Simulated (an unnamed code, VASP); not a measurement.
**One calculation of SiO2, two programs**

Contents of INCAR:

```
SYSTEM = SiO2
ALGO     = Normal         ! electronic algorithm
EDIFF    = 1E-6           ! SCF threshold, eV
ENCUT    = 520            ! plane-wave cutoff, eV
GGA      = PE             ! functional
ISIF     = 2              ! what is computed and relaxed
ISMEAR   = 0              ! smearing method
LASPH    = .True.         ! aspherical terms in the spheres
LCHARG   = .True.         ! write CHGCAR
LELF     = .True.         ! ELF
LREAL    = .False.        ! projectors in reciprocal space
LVHAR    = .True.       
LWAVE    = .False.        ! write WAVECAR
NBANDS   = 34             ! bands
NELM     = 100            ! most SCF steps
PREC     = Accurate       ! precision mode
SIGMA    = 0.05           ! smearing width, eV
```

Contents of KPOINTS:

```
k-points
0
Gamma
  6 6 4
  0 0 0
```

File POSCAR:

```
SiO2
1.0
    4.6965043738      0.0000000000      0.0000000000
   -2.3482521869      4.0672920967      0.0000000000
    0.0000000000      0.0000000000      5.1379110507
Si O
3 6
Direct
    0.5000000000      0.0000000000      0.0000000000
    0.5000000000      0.5000000000      0.3333333333
    0.0000000000      0.5000000000      0.6666666667
    0.4159266453      0.2079633227      0.1666666667
    0.2079633227      0.4159266453      0.5000000000
    0.7920366773      0.2079633227      0.8333333333
    0.5840733547      0.7920366773      0.1666666667
    0.7920366773      0.5840733547      0.5000000000
    0.2079633227      0.7920366773      0.8333333333
```

Input for the unnamed code:

```yaml
crystal:
  lattice:
    - [4.6965043738, 0.0, 0.0]
    - [-2.3482521869, 4.0672920967, 0.0]
    - [0.0, 0.0, 5.1379110507]
  atoms:
    - { symbol: Si, position: [0.5, 0.0, 0.0] }
    - { symbol: Si, position: [0.5, 0.5, 0.3333333333] }
    - { symbol: Si, position: [0.0, 0.5, 0.6666666667] }
    - { symbol: O, position: [0.4159266453, 0.2079633227, 0.1666666667] }
    - { symbol: O, position: [0.2079633227, 0.4159266453, 0.5] }
    - { symbol: O, position: [0.7920366773, 0.2079633227, 0.8333333333] }
    - { symbol: O, position: [0.5840733547, 0.7920366773, 0.1666666667] }
    - { symbol: O, position: [0.7920366773, 0.5840733547, 0.5] }
    - { symbol: O, position: [0.2079633227, 0.7920366773, 0.8333333333] }
basis:
  ecutwfc: 420
kpoints:
  mp_grid: { grid: [6, 6, 4] }
hamiltonian:
  xc: pbe
scf:
  occupations: { method: gaussian, width: 0.05 }
output:
  forces: true
  stress: true
  eigenvalues: true
```

Change from the starting cell: strain -0.080 along x and y, -0.080 along z, atoms carried along.

Alike in both runs: task single point; functional PBE; k mesh 6 × 6 × 4; occupations gaussian, width 0.05 eV; no spin polarisation.

```csv
,VASP,unnamed code
version,VASP 6.6.1,unnamed code
potentials or method,"VASP PAW PBE potentials, release 64 (Si, O)","scalar-relativistic, plane waves, PAW"
plane-wave cutoff (eV),520,420
valence electrons in the cell,48,48
```

```csv
,VASP,unnamed code,unnamed code less VASP
gap on the k mesh at the Fermi level (eV),6.55,6.56,+0.008
least direct gap on the mesh (eV),6.81,6.81,+0.003
pressure (GPa),71.5,71.3,-0.16
"traceless stress, the component that is largest in VASP (GPa)",0.18,0.12,-0.065
rms of the force components (eV/Å),1.251,1.265,+0.0136
```

Atom by atom the forces differ by 0.014 eV/Å (rms over components). Both programs put the cell under a high pressure, so it lies far from rest at this level.

Noted on VASP's run: the cell as given lies far from equilibrium.

Cost of the runs:

- unnamed code: 2.2 s of wall time on 2 threads of an Intel Xeon at 2.6 GHz (Ice Lake), started by `dft run input.yaml --threads 2 --pin off --max-ram 5120MiB --backend cpu --events-out ev --progress --plain --runs-dir out`.

Each run was timed once on a host shared with other jobs, which can slow it. A run may also have computed things that aren't shown. The unnamed code was a development build.
